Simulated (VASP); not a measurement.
# Ge3Pd (Pm-3m) in VASP: single point with PBE

Aim: the single point of Ge3Pd with PBE.

All numbers are computed with VASP 6.6.1; they aren't measurements. Logs are shortened: lines on timing, memory, paths and dates and some standing lists are left out, and cuts for length are marked.

**1. The cell of the first run**

Symmetry: Pm-3m, No. 221, cubic system. The conventional cell has a = 4.142 Å, b = 4.142 Å, c = 4.142 Å, α = 90.00°, β = 90.00°, γ = 90.00°. Ge (site symmetry 4/mmm) has 8 Ge at 2.93 Å and 4 Pd at 2.93 Å within 3.9 Å. Pd (site symmetry m-3m) has 12 Ge at 2.93 Å within 3.9 Å.

**2. Single point, PBE**

Contents of POSCAR:

```
Ge3Pd
1.0
    4.1420230000      0.0000000000      0.0000000000
    0.0000000000      4.1420230000      0.0000000000
    0.0000000000      0.0000000000      4.1420230000
Ge Pd
3 1
Direct
    0.0000000000      0.5000000000      0.5000000000
    0.5000000000      0.0000000000      0.5000000000
    0.5000000000      0.5000000000      0.0000000000
    0.0000000000      0.0000000000      0.0000000000
```

Contents of INCAR.step1:

```
SYSTEM = Ge3Pd
ALGO = Normal
EDIFF = 1E-6
ENCUT = 410
GGA = PE
GGA_COMPAT = .FALSE.
ISIF = 2
ISMEAR = -1
LASPH = .TRUE.
LCHARG = .TRUE.
LMAXMIX = 4
LORBIT = 11
LREAL = .FALSE.
LWAVE = .FALSE.
NBANDS = 34
NEDOS = 2001
NELM = 120
PREC = Accurate
SIGMA = 0.1
```

Contents of KPOINTS.step1:

```
k-points
0
G
  6 6 6
  0 0 0
```

Contents of INCAR.step2:

```
SYSTEM = Ge3Pd
ALGO = Normal
EDIFF = 1E-6
ENCUT = 410
GGA = PE
GGA_COMPAT = .FALSE.
ICHARG = 11
ISIF = 2
ISMEAR = -5
LASPH = .TRUE.
LCHARG = .FALSE.
LMAXMIX = 4
LORBIT = 11
LREAL = .FALSE.
LWAVE = .FALSE.
NBANDS = 34
NEDOS = 1001
NELM = 120
PREC = Accurate
SIGMA = 0.1
```

Contents of KPOINTS.step2:

```
k-points
0
G
  9 9 9
  0 0 0
```

Potentials or basis: VASP PAW PBE potentials, release 64 (Ge_d, Pd).

Command:

```sh
cat potpaw_PBE.64/Ge_d/POTCAR potpaw_PBE.64/Pd/POTCAR > POTCAR
cp INCAR.step1 INCAR
cp KPOINTS.step1 KPOINTS
mpirun -np 1 vasp_std > vasp.out
cp INCAR.step2 INCAR
cp KPOINTS.step2 KPOINTS
mpirun -np 1 vasp_std > vasp.out
```

OUTCAR:

```text
SYSTEM = Ge3Pd
   EDIFF = 1E-6
   ENCUT = 410
   GGA = PE
   ICHARG = 11
   ISIF = 2
   ISMEAR = -5
   LASPH = .TRUE.
   LORBIT = 11
   LREAL = .FALSE.
   NELM = 120
   PREC = Accurate

 ion  position               nearest neighbor table
   1  0.000  0.500  0.500-   4 2.93   4 2.93   4 2.93   4 2.93
   2  0.500  0.000  0.500-   4 2.93   4 2.93   4 2.93   4 2.93
   3  0.500  0.500  0.000-   4 2.93   4 2.93   4 2.93   4 2.93
   4  0.000  0.000  0.000-   1 2.93   2 2.93   3 2.93   1 2.93   2 2.93   1 2.93   3 2.93   1 2.93
                             2 2.93   3 2.93   2 2.93   3 2.93

  LATTYP: Found a simple cubic cell.
 ALAT       =     4.1420230000

  Lattice vectors:

 A1 = (   4.1420230000,   0.0000000000,   0.0000000000)
 A2 = (   0.0000000000,   4.1420230000,   0.0000000000)
 A3 = (   0.0000000000,   0.0000000000,   4.1420230000)

Analysis of symmetry for initial positions (statically):
=====================================================================
 Subroutine PRICEL returns:
 Original cell was already a primitive cell.

 Routine SETGRP: Setting up the symmetry group for a
 simple cubic supercell.

 Subroutine GETGRP returns: Found 48 space group operations
 (whereof 48 operations were pure point group operations)
 out of a pool of 48 trial point group operations.

The static configuration has the point symmetry O_h .

Analysis of symmetry for dynamics (positions and initial velocities):
=====================================================================
 Subroutine PRICEL returns:
 Original cell was already a primitive cell.

 Routine SETGRP: Setting up the symmetry group for a
 simple cubic supercell.

 Subroutine GETGRP returns: Found 48 space group operations
 (whereof 48 operations were pure point group operations)
 out of a pool of 48 trial point group operations.

The dynamic configuration has the point symmetry O_h .

 Subroutine INISYM returns: Found 48 space group operations
 (whereof 48 operations are pure point group operations),
 and found     1 'primitive' translations

----------------------------------------------------------------------------------------

                                     Primitive cell

  volume of cell :      71.0620

  direct lattice vectors                    reciprocal lattice vectors
     4.142023000  0.000000000  0.000000000     0.241427921  0.000000000  0.000000000
     0.000000000  4.142023000  0.000000000     0.000000000  0.241427921  0.000000000
[... 101 lines left out ...]
   PSTRESS=    0.0 pullay stress
   NELECT =      52.0000    total number of electrons
   NUPDOWN=      -1.0000    fix difference up-down
   EMIN   =  10.00;   EMAX   =-10.00  energy-range for DOS
   EFERMI =   0.00;   METHOD = LEGACY
   ISMEAR =    -5;   SIGMA  =   0.10  broadening in eV -4-tet -1-fermi 0-gaus
   EFERMI_NEDOS =   21; number of points for ismear=-14 and -15
   IALGO  =     38    algorithm
   IMIX   =      4    mixing-type and parameters
     AMIX     =   0.40;   BMIX     =  1.00
     AMIX_MAG =   1.60;   BMIX_MAG =  1.00
  volume/ion in A,a.u.               =      17.77       119.89
  Fermi-wavevector in a.u.,A,eV,Ry     =   1.475243  2.787804 29.610913  2.176341
  Thomas-Fermi vector in A             =   2.589916
   LORBIT       =     11    0 simple, 1 ext, 2 COOP (PROOUT), +10 PAW based schemes
   GGA     = PE    functional components
   LHFCALC =     F    Hartree Fock is set to
   AEXX    =    0.0000 exact exchange contribution
   IVDW    =     0    specifies the selected vdW correction
   LEPSILON=     F    determine dielectric tensor
   LRPA    =     F    only Hartree local field effects (RPA)
 non-spin polarized calculation
 Fermi weights with tetrahedron method with Bloechl corrections
  energy-cutoff  :      410.00
  volume of cell :       71.06
 maximum number of plane-waves:      1357
 NGX is ok and might be reduce to    28

 number of electron      52.0000088 magnetization

 Free energy of the ion-electron system (eV)
  ---------------------------------------------------
  ext. energy  EPLUGINS =         0.00000000
  ---------------------------------------------------
  free energy    TOTEN  =       -18.48174108 eV

  energy without entropy =      -18.48174108  energy(sigma->0) =      -18.48174108

 E-fermi :   7.4901     XC(G=0): -11.7061

 val. band max:        7.6689098089   @ k =   0.4444   0.0000   0.0000
 cond. band min:       7.5230753885   @ k =   0.4444   0.3333   0.0000
 fundamental gap:     -0.1458344205
 Fermi energy:         7.4901312381

 k-point     1 :       0.0000    0.0000    0.0000
  band No.  band energies     occupation
      1     -17.2135      2.00000
      2     -17.2135      2.00000
      3     -17.2135      2.00000
      4     -17.2034      2.00000
      5     -17.1489      2.00000
      6     -17.1489      2.00000
[... 877 lines left out ...]
     33      14.0533      0.00000
     34      15.7643      0.00000

 [... further k-points ...]

------------------------ aborting loop because EDIFF is reached ----------------------------------------

  FORCE on cell =-STRESS in cart. coord.  units (eV):
  Direction    XX          YY          ZZ          XY          YZ          ZX
  --------------------------------------------------------------------------------------
  -------------------------------------------------------------------------------------
  Total       -0.0373276     -0.0373276     -0.0373276     -0.0000000     -0.0000000      0.0000000
  in kB       -0.8415950     -0.8415950     -0.8415950     -0.0000000     -0.0000000      0.0000000
  external PRESSURE =      -0.8415950 kB  Pullay stress =       0.0000000 kB

 VOLUME and BASIS-vectors are now :
 -----------------------------------------------------------------------------
  energy-cutoff  :      410.00
  volume of cell :       71.06
      direct lattice vectors                 reciprocal lattice vectors
     4.142023000  0.000000000  0.000000000     0.241427921  0.000000000  0.000000000
     0.000000000  4.142023000  0.000000000     0.000000000  0.241427921  0.000000000
     0.000000000  0.000000000  4.142023000     0.000000000  0.000000000  0.241427921

 POSITION                                       TOTAL-FORCE (eV/Angst)
 -----------------------------------------------------------------------------------
      0.00000      2.07101      2.07101         0.000000      0.000000      0.000000
      2.07101      0.00000      2.07101         0.000000      0.000000      0.000000
      2.07101      2.07101      0.00000         0.000000      0.000000      0.000000
      0.00000      0.00000      0.00000         0.000000      0.000000      0.000000
 -----------------------------------------------------------------------------------
    total drift:                                0.000000      0.000000      0.000000

  FREE ENERGIE OF THE ION-ELECTRON SYSTEM (eV)
  ---------------------------------------------------
  free  energy   TOTEN  =       -18.4817410836 eV

  energy  without entropy=      -18.4817410836  energy(sigma->0) =      -18.48174108

 total charge

# of ion       s       p       d       tot
------------------------------------------
    1        1.267   0.900  10.026  12.193
    2        1.267   0.900  10.026  12.193
    3        1.267   0.900  10.026  12.193
    4        0.395   0.329   8.609   9.334
--------------------------------------------------
tot          4.195   3.028  38.689  45.912
```

It took 42 s on 1 thread of Intel Xeon 8481C, shared host; peak memory 0.18 GiB.

What came out:

* Valence electrons inside the program's atomic spheres: Ge 12.19; Pd 9.33

Levels at points of the mesh, in eV from the Fermi level:
```tsv
k point	band 23	band 24	band 25	band 26	band 27	band 28	band 29	band 30
(0.00, 0.00, 0.00)	-2.61	-2.61	-1.52	-1.52	0.92	3.05	3.05	3.05
```
